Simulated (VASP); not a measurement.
# NiO2 (P-3m1) in VASP: notebook, part 2 of 2

VASP 6.6.1. The steps go on from the part before.

### Step 3. Single point, PBEsol

This run uses another cell than the first one, of the same volume but with other edges.

The input, INCAR:

```
SYSTEM = NiO2
PREC     = Accurate       ! precision mode
ENCUT    = 700            ! plane-wave cutoff, eV
EDIFF    = 1E-6           ! SCF threshold, eV
ISMEAR   = 0              ! smearing method
SIGMA    = 0.05           ! smearing width, eV
LREAL    = .FALSE.        ! projectors in reciprocal space
LASPH    = .TRUE.         ! aspherical terms in the spheres
NELM     = 120            ! most SCF steps
ALGO     = Normal         ! electronic algorithm
ISIF     = 2              ! what is computed and relaxed
LWAVE    = .FALSE.        ! write WAVECAR
LCHARG   = .TRUE.         ! write CHGCAR
GGA      = PS             ! functional
LELF     = .TRUE.         ! ELF
LVHAR    = .TRUE.       
NBANDS   = 22             ! bands
GGA_COMPAT= .FALSE.
```

The input, KPOINTS:

```
Automatic mesh
0
G
  12 12 6
  0 0 0
```

The input, POSCAR:

```
NiO2
1.0
    2.8221285779      0.0000000000      0.0000000000
   -1.4110642890      2.4440350412      0.0000000000
    0.0000000000      0.0000000000      4.8391038725
Ni O
1 2
Direct
    0.0000000000      0.0000000000      0.5000000000
    0.6666666667      0.3333333333      0.6750910825
    0.3333333333      0.6666666667      0.3249089175
```

Potentials or basis: VASP PAW PBE potentials, release 64 (Ni_sv_GW, O).

Started as:

```sh
cat potpaw_PBE.64/Ni_sv_GW/POTCAR potpaw_PBE.64/O/POTCAR > POTCAR
mpirun -np 1 vasp_std > vasp.out
```

OUTCAR:

```text
SYSTEM = NiO2
   PREC = Accurate
   ENCUT = 700
   EDIFF = 1E-6
   ISMEAR = 0
   LREAL = .FALSE.
   LASPH = .TRUE.
   NELM = 120
   ISIF = 2
   GGA = PS

 ion  position               nearest neighbor table
   1  0.000  0.000  0.500-   2 1.84   3 1.84   2 1.84   3 1.84   2 1.84   3 1.84
   2  0.667  0.333  0.675-   1 1.84   1 1.84   1 1.84
   3  0.333  0.667  0.325-   1 1.84   1 1.84   1 1.84

  LATTYP: Found a hexagonal cell.
 ALAT       =     2.8221285779
 C/A-ratio  =     1.7147000000

  Lattice vectors:

 A1 = (   2.8221285779,   0.0000000000,   0.0000000000)
 A2 = (  -1.4110642890,   2.4440350412,   0.0000000000)
 A3 = (   0.0000000000,   0.0000000000,   4.8391038725)

Analysis of symmetry for initial positions (statically):
=====================================================================
 Subroutine PRICEL returns:
 Original cell was already a primitive cell.

 Routine SETGRP: Setting up the symmetry group for a
 hexagonal supercell.

 Subroutine GETGRP returns: Found 12 space group operations
 (whereof 12 operations were pure point group operations)
 out of a pool of 24 trial point group operations.

The static configuration has the point symmetry D_3d.

Analysis of symmetry for dynamics (positions and initial velocities):
=====================================================================
 Subroutine PRICEL returns:
 Original cell was already a primitive cell.

 Routine SETGRP: Setting up the symmetry group for a
 hexagonal supercell.

 Subroutine GETGRP returns: Found 12 space group operations
 (whereof 12 operations were pure point group operations)
 out of a pool of 24 trial point group operations.

The dynamic configuration has the point symmetry D_3d.

 Subroutine INISYM returns: Found 12 space group operations
 (whereof 12 operations are pure point group operations),
 and found     1 'primitive' translations

[... 111 lines left out ...]
   ISMEAR =     0;   SIGMA  =   0.05  broadening in eV -4-tet -1-fermi 0-gaus
   EFERMI_NEDOS =   21; number of points for ismear=-14 and -15
   IALGO  =     38    algorithm
   IMIX   =      4    mixing-type and parameters
     AMIX     =   0.40;   BMIX     =  1.00
     AMIX_MAG =   1.60;   BMIX_MAG =  1.00
  volume/ion in A,a.u.               =      11.13        75.08
  Fermi-wavevector in a.u.,A,eV,Ry     =   1.579909  2.985596 33.961690  2.496114
  Thomas-Fermi vector in A             =   2.680217
   LORBIT       =      0    0 simple, 1 ext, 2 COOP (PROOUT), +10 PAW based schemes
   GGA     = PS    functional components
   LHFCALC =     F    Hartree Fock is set to
   AEXX    =    0.0000 exact exchange contribution
   IVDW    =     0    specifies the selected vdW correction
   LEPSILON=     F    determine dielectric tensor
   LRPA    =     F    only Hartree local field effects (RPA)
 non-spin polarized calculation
 Gauss-broadening in eV      SIGMA  =   0.05
  energy-cutoff  :      700.00
  volume of cell :       33.38
 maximum number of plane-waves:      1422
   NGX = 13   NGY = 13   NGZ = 21

 number of electron      29.9999991 magnetization

 Free energy of the ion-electron system (eV)
  ---------------------------------------------------
  ext. energy  EPLUGINS =         0.00000000
  ---------------------------------------------------
  free energy    TOTEN  =       -19.68101624 eV

  energy without entropy =      -19.68101624  energy(sigma->0) =      -19.68101624

 E-fermi :   1.9273     XC(G=0): -10.6016

 val. band max:        1.7262685992   @ k =   0.0833   0.0000   0.5000
 cond. band min:       2.6988683981   @ k =   0.3333   0.0000   0.3333
 fundamental gap:      0.9725997989
 Fermi energy:         1.9272724392

 k-point     1 :       0.0000    0.0000    0.0000
  band No.  band energies     occupation
      1    -102.3955      2.00000
      2     -63.0415      2.00000
      3     -63.0415      2.00000
      4     -62.5772      2.00000
      5     -18.5230      2.00000
      6     -15.4149      2.00000
[... 589 lines left out ...]
     21      18.8967      0.00000
     22      21.3067      0.00000

 [... further k-points ...]

------------------------ aborting loop because EDIFF is reached ----------------------------------------

  FORCE on cell =-STRESS in cart. coord.  units (eV):
  Direction    XX          YY          ZZ          XY          YZ          ZX
  --------------------------------------------------------------------------------------
  -------------------------------------------------------------------------------------
  Total        0.8852158      0.8852158      2.1686793     -0.0000000      0.0000000      0.0000000
  in kB       42.4923311     42.4923311    104.1014441     -0.0000000      0.0000000      0.0000000
  external PRESSURE =      63.0287021 kB  Pullay stress =       0.0000000 kB

 VOLUME and BASIS-vectors are now :
 -----------------------------------------------------------------------------
  energy-cutoff  :      700.00
  volume of cell :       33.38
      direct lattice vectors                 reciprocal lattice vectors
     2.822128578  0.000000000  0.000000000     0.354342466  0.204579718  0.000000000
    -1.411064289  2.444035041  0.000000000     0.000000000  0.409159436  0.000000000
     0.000000000  0.000000000  4.839103872     0.000000000  0.000000000  0.206649832

 POSITION                                       TOTAL-FORCE (eV/Angst)
 -----------------------------------------------------------------------------------
      0.00000      0.00000      2.41955        -0.000000      0.000000      0.000000
      1.41106      0.81468      3.26684         0.000000     -0.000000      1.376621
     -0.00000      1.62936      1.57227        -0.000000      0.000000     -1.376621
 -----------------------------------------------------------------------------------
    total drift:                               -0.000000      0.000000     -0.000000

  FREE ENERGIE OF THE ION-ELECTRON SYSTEM (eV)
  ---------------------------------------------------
  free  energy   TOTEN  =       -19.6810162415 eV

  energy  without entropy=      -19.6810162415  energy(sigma->0) =      -19.68101624
```

OSZICAR:

```text
N       E                     dE             d eps       ncg     rms          rms(c)
DAV:   1     0.336227958946E+03    0.33623E+03   -0.22168E+04  7224   0.495E+03
DAV:   2    -0.105906375646E+02   -0.34682E+03   -0.32769E+03  7144   0.107E+03
DAV:   3    -0.330872374500E+02   -0.22497E+02   -0.22280E+02  7178   0.284E+02
DAV:   4    -0.336714177286E+02   -0.58418E+00   -0.58362E+00  6088   0.301E+01
DAV:   5    -0.336919983205E+02   -0.20581E-01   -0.20570E-01  5902   0.499E+00    0.295E+01
DAV:   6    -0.399934886465E+02   -0.63015E+01   -0.25752E+02  6488   0.756E+02    0.368E+01
DAV:   7    -0.197359876037E+02    0.20258E+02   -0.71346E+01  6934   0.640E+02    0.608E+00
DAV:   8    -0.197119439802E+02    0.24044E-01   -0.31603E+00  7232   0.388E+01    0.292E+00
DAV:   9    -0.196808011363E+02    0.31143E-01   -0.82293E-02  7364   0.114E+01    0.934E-01
DAV:  10    -0.196810937953E+02   -0.29266E-03   -0.93308E-03  6898   0.234E+00    0.136E-01
DAV:  11    -0.196809941498E+02    0.99646E-04   -0.95901E-04  6616   0.104E+00    0.442E-02
DAV:  12    -0.196810131969E+02   -0.19047E-04   -0.87629E-05  6826   0.468E-01    0.135E-02
DAV:  13    -0.196810169763E+02   -0.37794E-05   -0.21557E-05  5486   0.305E-01    0.114E-02
DAV:  14    -0.196810169263E+02    0.49979E-07   -0.16478E-05  5184   0.292E-01    0.848E-03
DAV:  15    -0.196810162415E+02    0.68482E-06   -0.30477E-06  3118   0.125E-01
   1 F= -.19681016E+02 E0= -.19681016E+02  d E =-.189962E-10
```

Run time: 93 s. Hardware: 1 thread of Intel Xeon 6975P-C (Granite Rapids), shared host; peak memory 0.26 GiB.

What came out:

```
Free energy            : -19.6810 eV
Pressure               : 6.3 GPa
Largest force          : 1.377 eV/Å
Band gap on the k mesh : 0.97 eV (least direct gap 1.39 eV)
```

Forces on the atoms (eV/Å):
```
Ni   0.000  0.000  0.000
O    0.000  0.000  1.377
O    0.000  0.000 -1.377
```

Caveat: the stress differs along the axes, from 4 to 10 GPa; the PAW data sets were made with another functional, which shifts forces and pressure a little; the run has no spin polarisation.

### Step 4. Single point, PBEsol

The input, INCAR:

```
  PREC = Accurate
  ENCUT = 700
  EDIFF = 1E-6
  ISMEAR = 0
  SIGMA = 0.05
  LREAL = False
  LASPH = True
  NELM = 120
  ALGO = Normal
  ISIF = 2
  LWAVE = False
  LCHARG = False
  GGA = PS
  NBANDS = 22
  GGA_COMPAT = False
```

The input, KPOINTS:

```
regular mesh
0
Gamma
  12 12 6
```

The input, POSCAR:

```
NiO2
1.0
    2.7304424938      0.0000000000      0.0000000000
   -1.3652212469      2.3646325632      0.0000000000
    0.0000000000      0.0000000000      5.1695467736
Ni O
1 2
Direct
    0.0000000000      0.0000000000      0.5000000000
    0.6666666667      0.3333333333      0.6625222406
    0.3333333333      0.6666666667      0.3374777594
```

Started as:

```sh
cat potpaw_PBE.64/Ni_sv_GW/POTCAR potpaw_PBE.64/O/POTCAR > POTCAR
mpirun -np 1 vasp_std > vasp.out
```

It took 2.9 min on 1 thread of Intel Xeon Platinum 8259CL at 2.50GHz (Skylake/Cascade Lake), shared host; peak memory 0.27 GiB.

Results (log left out):

| Property | Result |
| --- | --- |
| Free energy | -19.4314 eV |
| Pressure | 24.7 GPa |
| Largest force | 2.731 eV/Å |
| Band gap on the k mesh | 1.21 eV (least direct gap 1.65 eV) |

Forces in eV/Å, atoms in the order of the input:
```
Ni   0.000  0.000  0.000
O    0.000  0.000  2.731
O    0.000  0.000 -2.731
```

Stress tensor (GPa, compression positive):
```
26.63  0.00  0.00
 0.00 26.63  0.00
 0.00  0.00 20.83
```

Levels at points of the mesh, in eV from the valence-band top:
```csv
k point,band 12,band 13,band 14,band 15,band 16,band 17,band 18,band 19
"(0.00, 0.00, 0.00)",-1.61,-1.52,-1.52,-0.17,2.66,2.66,7.42,11.30
"(0.50, 0.00, 0.00)",-2.22,-2.14,-2.02,-1.17,1.74,2.55,12.69,12.90
"(0.00, 0.00, 0.50)",-2.12,-1.52,-1.52,-0.02,2.66,2.66,8.72,10.39
"(0.50, 0.00, 0.50)",-2.22,-2.03,-1.97,-1.21,1.73,2.53,11.83,12.97
```

Caveat: the stress differs along the axes, from 21 to 27 GPa; the PAW data sets were made with another functional, which shifts forces and pressure a little; the run has no spin polarisation. A k mesh can miss the band edges.

### Step 5. Single point, PBEsol

The input, INCAR:

```
SYSTEM = NiO2
  PREC = Accurate
  ENCUT = 700
  EDIFF = 1E-6
  ISMEAR = 0
  SIGMA = 0.05
  LREAL = .FALSE.
  LASPH = .TRUE.
  NELM = 120
  ALGO = Normal
  ISIF = 2
  LWAVE = .FALSE.
  LCHARG = .FALSE.
  GGA = PS
  NBANDS = 22
  GGA_COMPAT = .FALSE.
```

The input, KPOINTS:

```
Automatic mesh
0
G
  12 12 6
  0 0 0
```

The input, POSCAR:

```
NiO2
1.0
    2.7304424938      0.0000000000      0.0000000000
   -1.3652212469      2.3646325632      0.0000000000
    0.0000000000      0.0000000000      5.1695467736
Ni O
1 2
Direct
    0.0000000000      0.0000000000      0.5000000000
    0.6666666667      0.3333333333      0.6750910825
    0.3333333333      0.6666666667      0.3249089175
```

Potentials or basis: VASP PAW PBE potentials, release 64 (Ni_sv_GW, O).

Started as:

```sh
cat potpaw_PBE.64/Ni_sv_GW/POTCAR potpaw_PBE.64/O/POTCAR > POTCAR
mpirun -np 1 vasp_std > vasp.out
```

OUTCAR:

```text
SYSTEM = NiO2
   PREC = Accurate
   ENCUT = 700
   EDIFF = 1E-6
   ISMEAR = 0
   LREAL = .FALSE.
   LASPH = .TRUE.
   NELM = 120
   ISIF = 2
   GGA = PS

 ion  position               nearest neighbor table
   1  0.000  0.000  0.500-   2 1.82   3 1.82   3 1.82   2 1.82   2 1.82   3 1.82
   2  0.667  0.333  0.675-   1 1.82   1 1.82   1 1.82
   3  0.333  0.667  0.325-   1 1.82   1 1.82   1 1.82

  LATTYP: Found a hexagonal cell.
 ALAT       =     2.7304424938
 C/A-ratio  =     1.8933000000

  Lattice vectors:

 A1 = (   2.7304424938,   0.0000000000,   0.0000000000)
 A2 = (  -1.3652212469,   2.3646325632,   0.0000000000)
 A3 = (   0.0000000000,   0.0000000000,   5.1695467736)

Analysis of symmetry for initial positions (statically):
=====================================================================
 Subroutine PRICEL returns:
 Original cell was already a primitive cell.

 Routine SETGRP: Setting up the symmetry group for a
 hexagonal supercell.

 Subroutine GETGRP returns: Found 12 space group operations
 (whereof 12 operations were pure point group operations)
 out of a pool of 24 trial point group operations.

The static configuration has the point symmetry D_3d.
[... 162 lines left out ...]

 E-fermi :   1.8935     XC(G=0): -10.4762

 val. band max:        1.5294694751   @ k =   0.0833  -0.0000   0.5000
 cond. band min:       2.7463157795   @ k =   0.2500   0.0000   0.3333
 fundamental gap:      1.2168463045
 Fermi energy:         1.8935143217

 k-point     1 :       0.0000    0.0000    0.0000
  band No.  band energies     occupation
      1    -102.5787      2.00000
      2     -63.1706      2.00000
      3     -63.1706      2.00000
      4     -62.8657      2.00000
      5     -18.7941      2.00000
      6     -15.9141      2.00000
[... 589 lines left out ...]
     21      19.6566      0.00000
     22      20.9938      0.00000

 [... further k-points ...]

------------------------ aborting loop because EDIFF is reached ----------------------------------------

  FORCE on cell =-STRESS in cart. coord.  units (eV):
  Direction    XX          YY          ZZ          XY          YZ          ZX
  --------------------------------------------------------------------------------------
  -------------------------------------------------------------------------------------
  Total        3.1645539      3.1645539      1.9233566     -0.0000000      0.0000000     -0.0000000
  in kB      151.9056440    151.9056440     92.3254063     -0.0000000      0.0000000     -0.0000000
  external PRESSURE =     132.0455648 kB  Pullay stress =       0.0000000 kB

 VOLUME and BASIS-vectors are now :
 -----------------------------------------------------------------------------
  energy-cutoff  :      700.00
  volume of cell :       33.38
      direct lattice vectors                 reciprocal lattice vectors
     2.730442494  0.000000000  0.000000000     0.366241004  0.211449342  0.000000000
    -1.365221247  2.364632563  0.000000000     0.000000000  0.422898684  0.000000000
     0.000000000  0.000000000  5.169546774     0.000000000  0.000000000  0.193440556

 POSITION                                       TOTAL-FORCE (eV/Angst)
 -----------------------------------------------------------------------------------
      0.00000      0.00000      2.58477         0.000000      0.000000      0.000000
      1.36522      0.78821      3.48991        -0.000000     -0.000000      1.188417
     -0.00000      1.57642      1.67963         0.000000      0.000000     -1.188417
 -----------------------------------------------------------------------------------
    total drift:                               -0.000000      0.000000     -0.000000

  FREE ENERGIE OF THE ION-ELECTRON SYSTEM (eV)
  ---------------------------------------------------
  free  energy   TOTEN  =       -19.6843122191 eV

  energy  without entropy=      -19.6843122191  energy(sigma->0) =      -19.68431222
```

OSZICAR:

```text
N       E                     dE             d eps       ncg     rms          rms(c)
DAV:   1     0.336852919871E+03    0.33685E+03   -0.22273E+04  7272   0.497E+03
DAV:   2    -0.106686632222E+02   -0.34752E+03   -0.32878E+03  7102   0.106E+03
DAV:   3    -0.327298608568E+02   -0.22061E+02   -0.21875E+02  7298   0.283E+02
DAV:   4    -0.332925154342E+02   -0.56265E+00   -0.56223E+00  6146   0.295E+01
DAV:   5    -0.333138295301E+02   -0.21314E-01   -0.21292E-01  5972   0.508E+00    0.289E+01
DAV:   6    -0.378853314274E+02   -0.45715E+01   -0.23633E+02  6466   0.749E+02    0.355E+01
DAV:   7    -0.197838181169E+02    0.18102E+02   -0.71456E+01  6942   0.637E+02    0.643E+00
DAV:   8    -0.197191414643E+02    0.64677E-01   -0.31837E+00  7338   0.432E+01    0.309E+00
DAV:   9    -0.196839865233E+02    0.35155E-01   -0.11294E-01  7496   0.167E+01    0.915E-01
DAV:  10    -0.196844314617E+02   -0.44494E-03   -0.10106E-02  6604   0.383E+00    0.131E-01
DAV:  11    -0.196845472282E+02   -0.11577E-03   -0.19477E-03  6720   0.338E+00    0.159E-01
DAV:  12    -0.196843241279E+02    0.22310E-03   -0.15890E-03  7014   0.303E+00    0.358E-02
DAV:  13    -0.196843198334E+02    0.42945E-05   -0.18986E-04  7198   0.974E-01    0.288E-02
DAV:  14    -0.196843121765E+02    0.76570E-05   -0.46438E-05  6888   0.508E-01    0.453E-03
DAV:  15    -0.196843122191E+02   -0.42623E-07   -0.10952E-06  3784   0.194E-02
   1 F= -.19684312E+02 E0= -.19684312E+02  d E =-.262947E-26
```

Run time: 45 s. Hardware: 1 thread of Intel Xeon 6975P-C (Granite Rapids), shared host; peak memory 0.27 GiB.

Results:

| Quantity | Value |
| --- | --- |
| Free energy | -19.6843 eV |
| Pressure | 13.2 GPa |
| Largest force | 1.188 eV/Å |
| Band gap on the k mesh | 1.22 eV (least direct gap 1.50 eV) |

Forces on the atoms (eV/Å):
```
Ni   0.000  0.000  0.000
O    0.000  0.000  1.188
O    0.000  0.000 -1.188
```

Caveat: the stress differs along the axes, from 9 to 15 GPa; the PAW data sets were made with another functional, which shifts forces and pressure a little; the run has no spin polarisation. A k mesh can miss the band edges.

### Step 6. The runs side by side

| cell | gap on the mesh (eV) | pressure (GPa) | largest force (eV/Å) |
| --- | --- | --- | --- |
| a = 2.713, b = 2.713, c = 5.234 Å, angles 90.0, 90.0, 120.0°, 3 atoms, atomic positions A | 1.22 | 40.1 | 4.47 |
| a = 2.822, b = 2.822, c = 4.839 Å, angles 90.0, 90.0, 120.0°, 3 atoms, atomic positions B | 0.97 | 6.3 | 1.38 |
| a = 2.730, b = 2.730, c = 5.170 Å, angles 90.0, 90.0, 120.0°, 3 atoms, atomic positions C | 1.21 | 24.7 | 2.73 |
| a = 2.730, b = 2.730, c = 5.170 Å, angles 90.0, 90.0, 120.0°, 3 atoms, atomic positions B | 1.22 | 13.2 | 1.19 |

Alike in all rows: task single point; level PBEsol; potentials or basis VASP PAW PBE potentials, release 64 (Ni_sv_GW, O); no spin polarisation; k mesh 12 × 12 × 6; cutoff (eV) 700; smearing gaussian 0.05 eV.

Caveats: the PAW data sets were made with another functional, which shifts forces and pressure a little; the run has no spin polarisation; the stress differs along the axes, from 33 to 44 GPa (at least some runs); the stress differs along the axes, from 4 to 10 GPa (at least some runs); the stress differs along the axes, from 21 to 27 GPa (at least some runs); the stress differs along the axes, from 9 to 15 GPa (at least some runs).

Absolute energies hang on the potentials; compare differences alone.
